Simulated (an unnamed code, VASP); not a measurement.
# Mo in VASP and in the unnamed code

```
Mo
1.0
    -1.58023    1.58023   -1.58023
    -1.58023   -1.58023    1.58023
     0.00000    7.37443    5.26745
Mo
4
Direct
  0.70833 0.29167 0.87500
  0.45833 0.54167 0.12500
  0.87500 0.12500 0.37500
  0.29167 0.70833 0.62500
```

Alike in both runs: task single point; functional PBE; k mesh 17 × 17 × 5; occupations gaussian, width 0.15 eV; no spin polarisation.

|  | VASP | unnamed code |
| --- | --- | --- |
| version | VASP 6.6.1 | unnamed code |
| potentials or method | VASP PAW PBE potentials, release 64 (Mo_sv) | scalar-relativistic, plane waves, PAW |
| plane-wave cutoff (eV) | 520 | 420 |
| valence electrons in the cell | 56 | 56 |

|  | VASP | unnamed code | unnamed code less VASP |
| --- | --- | --- | --- |
| gap on the k mesh at the Fermi level (eV) | none | none | - |
| pressure (GPa) | 6.0 | 5.4 | -0.60 |
| traceless stress, the component that is largest in VASP (GPa) | 9.87 | 9.65 | -0.217 |
| rms of the force components (eV/Å) | 0.759 | 0.731 | -0.0277 |

Atom by atom the forces differ by 0.030 eV/Å (rms over components). A gap of «none» marks a metal or a gap that the smearing closes. The functional is the same, so the differences come from potentials, cutoffs and numerics.

Run times:

- unnamed code: 36 s of wall time on 2 threads of an Arm Neoverse N1, started by `dft run input.yaml --threads 2 --pin off --max-ram 4096MiB --backend cpu --events-out ev --progress --plain --runs-dir out`.

Each time is that of a single run on a host shared with other jobs, which can slow it. A time includes anything else that the run computed. The unnamed code was a development build.
